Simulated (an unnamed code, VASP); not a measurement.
## Si2Mo in VASP and in the unnamed code

File INCAR:

```
SYSTEM = Si2Mo
PREC     = Accurate       ! precision mode
ENCUT    = 520            ! plane-wave cutoff, eV
EDIFF    = 1E-7           ! SCF threshold, eV
ISMEAR   = 0              ! smearing method
SIGMA    = 0.15           ! smearing width, eV
LREAL    = .False.        ! projectors in reciprocal space
LASPH    = .True.         ! aspherical terms in the spheres
NELM     = 100            ! most SCF steps
ALGO     = Normal         ! electronic algorithm
ISIF     = 2              ! what is computed and relaxed
LWAVE    = .False.        ! write WAVECAR
LCHARG   = .False.        ! write CHGCAR
GGA      = PE             ! functional
NBANDS   = 18             ! bands
```

KPOINTS

```
regular mesh
0
Gamma
  18 18 18
  0 0 0
```

The input POSCAR:

```
Si2Mo
1.0
   -1.6084858705      1.6084858705      3.9366136217
    1.6084858705     -1.6084858705      3.9366136217
    1.6084858705      1.6084858705     -3.9366136217
Si Mo
2 1
Direct
    0.3350971189      0.3184044015     -0.0166927174
    0.6649028811      0.6482101637     -0.0166927174
    0.0000000000      0.0097720681      0.0097720681
```

Input for the unnamed code:

```yaml
crystal:
  lattice:
    - [-1.6084858705, 1.6084858705, 3.9366136217]
    - [1.6084858705, -1.6084858705, 3.9366136217]
    - [1.6084858705, 1.6084858705, -3.9366136217]
  atoms:
    - { symbol: Si, position: [0.3350971189, 0.3184044015, -0.0166927174] }
    - { symbol: Si, position: [0.6649028811, 0.6482101637, -0.0166927174] }
    - { symbol: Mo, position: [0.0, 0.0097720681, 0.0097720681] }
basis:
  ecutwfc: 420
kpoints:
  mp_grid: { grid: [18, 18, 18] }
hamiltonian:
  xc: pbe
  pseudopotentials: { kind: paw, paw: { folder: soft_1 } }
scf:
  occupations: { method: gaussian, width: 0.15 }
output:
  forces: true
  stress: true
  eigenvalues: true
```

Change from the starting cell: mode 4 frozen in at -0.054 Å and mode 7 at +0.000 Å (largest displacements).

Alike in both runs: task single point; functional PBE; k mesh 18 × 18 × 18; occupations gaussian, width 0.15 eV; no spin polarisation.

|  | VASP | unnamed code |
| --- | --- | --- |
| version | VASP 6.6.1 | unnamed code |
| potentials or method | VASP PAW PBE potentials, release 64 (Si, Mo_sv) | scalar-relativistic, plane waves, PAW |
| plane-wave cutoff (eV) | 520 | 420 |
| valence electrons in the cell | 22 | 22 |

```csv
,VASP,unnamed code,unnamed code less VASP
gap on the k mesh at the Fermi level (eV),none,none,-
pressure (GPa),0.6,0.5,-0.14
"traceless stress, the component that is largest in VASP (GPa)",0.25,0.24,-0.011
rms of the force components (eV/Å),0.325,0.323,-0.0014
```

Atom by atom the forces differ by 0.002 eV/Å (rms over components). A gap of «none» marks a metal or a gap that the smearing closes.

Time and hardware:

|  | VASP | unnamed code |
| --- | --- | --- |
| wall time | not given | 22 s |
| run on | 1 core | 2 threads |
| processor | Intel Xeon 6975P-C (Granite Rapids) | Arm Neoverse V2 |
| launch command | `mpirun -np 1 vasp_std > vasp.out` | `dft run input.yaml --threads 2 --pin off --max-ram 4096MiB --backend cpu --events-out ev --progress --plain --runs-dir out` |

Each run was timed once on a shared host, so it is rough. A run may also have computed things that aren't shown. The unnamed code was a development build. These times show the scale of the cost.
